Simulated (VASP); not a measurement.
# I in VASP: single point with PBE+D3(BJ)

Aim: the single point of I with PBE+D3(BJ).

Everything below comes from runs of VASP 6.6.1. Logs are shortened: lines on timing, memory, paths and dates and some standing lists are left out, and cuts for length are marked.

### 1 The cell of the first run

The cell holds a slab with vacuum, 1 atom: a = 3.992 Å, b = 3.992 Å, c = 30.051 Å, α = 90.00°, β = 90.00°, γ = 120.00°.

### 2 Single point, PBE+D3(BJ), collinear spin

The input, INCAR:

```
SYSTEM = I
ALGO = Normal
DIPOL = 0.5 0.5 0.737
EDIFF = 1E-6
ENCUT = 400
GGA = PE
GGA_COMPAT = .FALSE.
IDIPOL = 3
ISIF = 2
ISMEAR = 0
ISPIN = 2
IVDW = 12
LASPH = .TRUE.
LCHARG = .FALSE.
LDIPOL = .TRUE.
LORBIT = 11
LREAL = .FALSE.
LWAVE = .FALSE.
MAGMOM = 1
NBANDS = 14
NELM = 200
NELMDL = -8
PREC = Accurate
SIGMA = 0.05
```

The input, KPOINTS:

```
k-points
0
G
  9 9 1
  0 0 0
```

The input, POSCAR:

```
I
1.0
    3.9924001500      0.0000000000      0.0000000000
   -1.9962000800      3.4575199500      0.0000000000
    0.0000000000      0.0000000000     30.0505787027
I
1
Direct
    0.0000000000      0.0000000000      0.7369437742
```

Potentials or basis: VASP PAW PBE potentials, release 64 (I).

On the command line:

```sh
$ cat potpaw_PBE.64/I/POTCAR > POTCAR
$ mpirun -np 1 vasp_std > vasp.out
```

OUTCAR:

```text
SYSTEM = I
   EDIFF = 1E-6
   ENCUT = 400
   GGA = PE
   ISIF = 2
   ISMEAR = 0
   ISPIN = 2
   IVDW = 12
   LASPH = .TRUE.
   LORBIT = 11
   LREAL = .FALSE.
   NELM = 200
   NELMDL = -8
   PREC = Accurate
 IVDW          = 12

 ion  position               nearest neighbor table
   1  0.000  0.000  0.737-

  LATTYP: Found a hexagonal cell.
 ALAT       =     3.9924001500
 C/A-ratio  =     7.5269455900

  Lattice vectors:

 A1 = (   3.9924001500,   0.0000000000,   0.0000000000)
 A2 = (  -1.9962000800,   3.4575199500,   0.0000000000)
 A3 = (   0.0000000000,   0.0000000000,  30.0505787027)

Analysis of symmetry for initial positions (statically):
=====================================================================
 Subroutine PRICEL returns:
 Original cell was already a primitive cell.

 Routine SETGRP: Setting up the symmetry group for a
 hexagonal supercell.

 Subroutine GETGRP returns: Found 24 space group operations
 (whereof 12 operations were pure point group operations)
 out of a pool of 24 trial point group operations.

The static configuration has the point symmetry C_6v.
 The point group associated with its full space group is D_6h.

Analysis of symmetry for dynamics (positions and initial velocities):
=====================================================================
 Subroutine PRICEL returns:
 Original cell was already a primitive cell.

 Routine SETGRP: Setting up the symmetry group for a
 hexagonal supercell.

 Subroutine GETGRP returns: Found 24 space group operations
 (whereof 12 operations were pure point group operations)
 out of a pool of 24 trial point group operations.

The dynamic configuration has the point symmetry C_6v.
 The point group associated with its full space group is D_6h.

Analysis of structural, dynamic, and magnetic symmetry:
=====================================================================
 Subroutine PRICEL returns:
 Original cell was already a primitive cell.

 Routine SETGRP: Setting up the symmetry group for a
 hexagonal supercell.

 Subroutine GETGRP returns: Found 24 space group operations
 (whereof 12 operations were pure point group operations)
 out of a pool of 24 trial point group operations.

The overall configuration has the point symmetry C_6v.
 The point group associated with its full space group is D_6h.

 Subroutine INISYM returns: Found 24 space group operations
 (whereof 12 operations are pure point group operations),
 and found     1 'primitive' translations

----------------------------------------------------------------------------------------

                                     Primitive cell
[... 128 lines left out ...]

 E-fermi :  -5.9806     XC(G=0):  -1.2223

 val. band max:       -6.0462372920   @ k =   0.2222   0.1111   0.0000
 cond. band min:      -5.9545344629   @ k =   0.3333   0.0000   0.0000
 fundamental gap:      0.0917028290
 Fermi energy:        -5.9806274322

 spin component 1

 k-point     1 :       0.0000    0.0000    0.0000
  band No.  band energies     occupation
      1     -17.4693      1.00000
      2      -6.9787      1.00000
      3      -5.4340      0.00000
      4      -5.4340      0.00000
      5      -0.2600      0.00000
      6       0.6951      0.00000
      7       0.9142      0.00000
      8       1.2395      0.00000
      9       1.3122      0.00000
     10       1.7053      0.00000
     11       2.1798      0.00000
     12       2.5339      0.00000
     13       3.4205      0.00000
     14       3.8270      0.00000
[... 172 lines left out ...]
  band No.  band energies     occupation
      1     -16.8797      1.00000
      2      -7.5483      1.00000
      3      -7.5483      1.00000
      4      -6.1748      1.00000
      5       2.0648      0.00000
      6       2.0648      0.00000
      7       3.4492      0.00000
      8       3.8212      0.00000
      9       3.8212      0.00000
     10       4.7574      0.00000
     11       5.0483      0.00000
     12       5.0483      0.00000
     13       5.1093      0.00000
     14       5.2502      0.00000
 Fermi energy:        -5.9806274322

 spin component 2

 k-point     1 :       0.0000    0.0000    0.0000
  band No.  band energies     occupation
      1     -17.3067      1.00000
      2      -6.9052      1.00000
      3      -5.2146      0.00000
      4      -5.2146      0.00000
      5      -0.2419      0.00000
      6       0.6938      0.00000
      7       0.9099      0.00000
      8       1.2353      0.00000
      9       1.3270      0.00000
     10       1.7245      0.00000
     11       2.1772      0.00000
     12       2.5409      0.00000
     13       3.4194      0.00000
     14       3.8272      0.00000
[... 173 lines left out ...]
      1     -16.7162      1.00000
      2      -7.3567      1.00000
      3      -7.3567      1.00000
      4      -6.1012      0.99967
      5       2.1202      0.00000
      6       2.1202      0.00000
      7       3.4641      0.00000
      8       3.8926      0.00000
      9       3.8926      0.00000
     10       4.7551      0.00000
     11       5.0598      0.00000
     12       5.0598      0.00000
     13       5.1025      0.00000
     14       5.2789      0.00000

------------------------ aborting loop because EDIFF is reached ----------------------------------------

 vacuum level on the upper side and lower side of the slab       (xc-potential included)         0.002         0.002

 Edisp (eV)   -0.11770

 E8    (eV) :    -0.0575

  FORCE on cell =-STRESS in cart. coord.  units (eV):
  Direction    XX          YY          ZZ          XY          YZ          ZX
  --------------------------------------------------------------------------------------
  -------------------------------------------------------------------------------------
  Total      -1.83886    -1.83886    -0.00382     0.00000     0.00000     0.00000
  in kB      -7.10244    -7.10244    -0.01476     0.00000     0.00000     0.00000
  external pressure =       -4.74 kB  Pullay stress =        0.00 kB

 VOLUME and BASIS-vectors are now :
 -----------------------------------------------------------------------------
  energy-cutoff  :      400.00
  volume of cell :      414.81
      direct lattice vectors                 reciprocal lattice vectors
     3.992400150  0.000000000  0.000000000     0.250475895  0.144612326  0.000000000
    -1.996200080  3.457519950  0.000000000     0.000000000  0.289224651  0.000000000
     0.000000000  0.000000000 30.050578703     0.000000000  0.000000000  0.033277229

 POSITION                                       TOTAL-FORCE (eV/Angst)
 -----------------------------------------------------------------------------------
      0.00000      0.00000     22.14559        -0.000000     -0.000000      0.000000
 -----------------------------------------------------------------------------------
    total drift:                                0.000000      0.000000     -0.000003

  FREE ENERGIE OF THE ION-ELECTRON SYSTEM (eV)
  ---------------------------------------------------
  free  energy   TOTEN  =        -0.9525458755 eV

  energy  without entropy=       -0.9513253476  energy(sigma->0) =       -0.95193561

 vacuum level on the upper side and lower side of the slab         0.934         0.934

 total charge

# of ion       s       p       d       tot
------------------------------------------
    1        1.535   2.589   0.004   4.128

 magnetization (x)

# of ion       s       p       d       tot
------------------------------------------
    1        0.004   0.149   0.000   0.154
```

It took 2 min on 1 thread of Intel Xeon (Emerald Rapids), shared host; peak memory 0.52 GiB.

Results:

| Property | Result |
| --- | --- |
| Free energy | -0.9525 eV |
| Net moment | 0.23 μB per cell |
| Site moments | I +0.15 μB |
| Valence electrons inside the program's atomic spheres | I 4.13 |
| Dispersion energy per atom | -0.118 eV |

Caveat: a moment this small can come from the mesh or the smearing; spin-orbit coupling is left out, which moves the levels of the heavy elements.
